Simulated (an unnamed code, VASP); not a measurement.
# Ca3ZrN3 in VASP and in the unnamed code

```
CELL_PARAMETERS angstrom
3.43692 1.98431 2.80920
-3.43692 1.98431 2.80920
0.00000 -3.96862 2.80920
ATOMIC_POSITIONS crystal
Ca 0.49575 0.99707 0.49575
Ca 0.49575 0.49575 0.99707
Ca 0.99707 0.49575 0.49575
Zr 0.97290 0.97290 0.97290
N 0.00058 0.53756 0.00058
N 0.00058 0.00058 0.53756
N 0.53756 0.00058 0.00058
```

Change from the starting cell: the structure that the rattled cell fell into.

Alike in both runs: functional PBE; k mesh 6 × 6 × 6; occupations gaussian, width 0.1 eV; no spin polarisation.

The unnamed code relaxed the structure, and its values are those at the end. VASP's run is a single point on that final structure, the one shown.

|  | VASP | unnamed code |
| --- | --- | --- |
| version | VASP 6.6.1 | unnamed code |
| potentials or method | VASP PAW PBE potentials, release 64 (Ca_sv, Zr_sv, N) | scalar-relativistic, plane waves, PAW |
| plane-wave cutoff (eV) | 520 | 420 |
| valence electrons in the cell | 57 | 57 |

|  | VASP | unnamed code | unnamed code less VASP |
| --- | --- | --- | --- |
| gap on the k mesh at the Fermi level (eV) | none | none | - |
| pressure (GPa) | 0.4 | 0.0 | -0.33 |
| rms of the force components (eV/Å) | 0.006 | 0.002 | -0.0041 |

A gap of «none» marks a metal or a gap that the smearing closes. With one functional, cell and mesh, what is left measures potentials, basis and numerics.

How long it took:

|  | VASP | unnamed code |
| --- | --- | --- |
| wall time | not given | 44 s |
| run on | 1 core | 1 thread |
| processor | AMD EPYC 9R45 (Zen 5) | AMD EPYC 7R43 (Zen 3) |
| launch command | `mpirun -np 1 vasp_std > vasp.out` | `dft run input.yaml --threads 1 --pin off --max-ram 2560MiB --backend cpu --events-out ev --progress --plain --runs-dir out` |

Each time is that of a single run on a host shared with other jobs, which can slow it. The unnamed code's time covers its whole relaxation, of 4 steps. The unnamed code was a development build.
